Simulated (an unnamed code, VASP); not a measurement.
## Cu3OF: VASP beside the unnamed code

The input INCAR:

```
PREC = Accurate ; ENCUT = 600
EDIFF = 1E-6 ; ISMEAR = 0
SIGMA = 0.05 ; LREAL = F
LASPH = T ; NELM = 120
ALGO = Normal ; ISIF = 2
LWAVE = F ; LCHARG = F
NBANDS = 31 ; GGA_COMPAT = F
```

KPOINTS

```
regular mesh
0
Gamma
  4 4 4
```

Contents of POSCAR:

```
Cu3OF
1.0
    3.8629290761      0.0000000000      0.0000000000
    0.0000000000      3.8629290761      0.0000000000
    0.0000000000      0.0000000000      3.8629290761
O F Cu
1 1 3
Direct
    0.0000000000      0.0000000000      0.0000000000
    0.5000000000      0.5000000000      0.5000000000
    0.5000000000      0.5000000000      0.0000000000
    0.5000000000      0.0000000000      0.5000000000
    0.0000000000      0.5000000000      0.5000000000
```

Input for the unnamed code:

```yaml
crystal:
  lattice:
    - [3.8629290761, 0.0, 0.0]
    - [0.0, 3.8629290761, 0.0]
    - [0.0, 0.0, 3.8629290761]
  atoms:
    - { symbol: O, position: [0.0, 0.0, 0.0] }
    - { symbol: F, position: [0.5, 0.5, 0.5] }
    - { symbol: Cu, position: [0.5, 0.5, 0.0] }
    - { symbol: Cu, position: [0.5, 0.0, 0.5] }
    - { symbol: Cu, position: [0.0, 0.5, 0.5] }
basis:
  ecutwfc: 420
kpoints:
  mp_grid: { grid: [4, 4, 4] }
hamiltonian:
  xc: lda
scf:
  occupations: { method: gaussian, width: 0.05 }
output:
  forces: true
  stress: true
  eigenvalues: true
```

Alike in both runs: task single point; functional LDA; k mesh 4 × 4 × 4; occupations gaussian, width 0.05 eV; no spin polarisation.

|  | VASP | unnamed code |
| --- | --- | --- |
| version | VASP 6.6.1 | unnamed code |
| potentials or method | VASP PAW LDA potentials, release 64 (O, F, Cu) | scalar-relativistic, plane waves, PAW |
| plane-wave cutoff (eV) | 600 | 420 |
| valence electrons in the cell | 46 | 70 |

|  | VASP | unnamed code | unnamed code less VASP |
| --- | --- | --- | --- |
| gap on the k mesh at the Fermi level (eV) | none | none | - |
| pressure (GPa) | 1.9 | 1.3 | -0.57 |

LDA's correlation is that of Perdew and Zunger in VASP and of Perdew and Wang (1992) in the unnamed code. A gap of «none» marks a metal or a gap that the smearing closes. VASP's potentials hold 46 valence electrons a cell and the unnamed code's 70, so a difference there can come from the potentials and not from the codes.

The k mesh is coarse, so the values compare programs but aren't converged.

How long it took:

|  | VASP | unnamed code |
| --- | --- | --- |
| wall time | not given | 3.3 s |
| run on | 1 core | 1 thread |
| processor | Intel Xeon 8481C | not recorded |
| launch command | `mpirun -np 1 vasp_std > vasp.out` | `dft run input.yaml --threads 1 --pin off --max-ram 1228MiB --backend cpu --events-out ev --progress --plain --runs-dir out` |

Each time is that of a single run on a shared host, so it is rough. A run may also have computed things that aren't shown. The unnamed code was a development build. These times show the scale of the cost.
